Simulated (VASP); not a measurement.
A run of VASP 6.6.1 is set up as follows.

File INCAR:

```
ALGO = Normal
EDIFF = 1E-8
ENCUT = 400
GGA = CA
GGA_COMPAT = False
ISIF = 2
ISMEAR = -1
LASPH = True
LCHARG = False
LEFG = True
LREAL = False
LWAVE = False
NBANDS = 19
NELM = 120
PREC = Accurate
SIGMA = 0.03
```

File KPOINTS:

```
k-points
0
Gamma
  13 13 7
```

The input POSCAR:

```
Zr
1.0
    3.2319982225      0.0000000000      0.0000000000
   -1.6159991112      2.7989925656      0.0000000000
    0.0000000000      0.0000000000      5.1984700000
Zr
2
Direct
    0.3333333333      0.6666666667      0.2500000000
    0.6666666667      0.3333333333      0.7500000000
```

Potentials or basis: VASP PAW LDA potentials, release 64 (Zr_sv).

Command:

```sh
$ cat potpaw_LDA.64/Zr_sv/POTCAR > POTCAR
$ mpirun -np 1 vasp_std > vasp.out
```

Task: Estimate the band gap on the k mesh.

Result: Zero (bands 12 and 13 overlap by 1.05 eV).

Task: Predict the pressure.

Result: -7.1 GPa.

Electric field gradients, principal values (V/Å²):
| atom | least | middle | greatest (by size) |
| --- | --- | --- | --- |
| 1 Zr | -17.070 | -17.070 | 34.139 |
| 2 Zr | -17.070 | -17.070 | 34.139 |

Caveat: the cell differs from its parent crystal (zz strain of +1 %); the cell stands under tension; without QUAD_EFG the Cq values of the log hold for a quadrupole moment of 1 mb, not for the nuclei.

The VASP run behind this (2 atoms in its input) took 43 s of wall time on one MPI rank of Intel Xeon (Emerald Rapids). The host was shared with other jobs, which can slow a run.
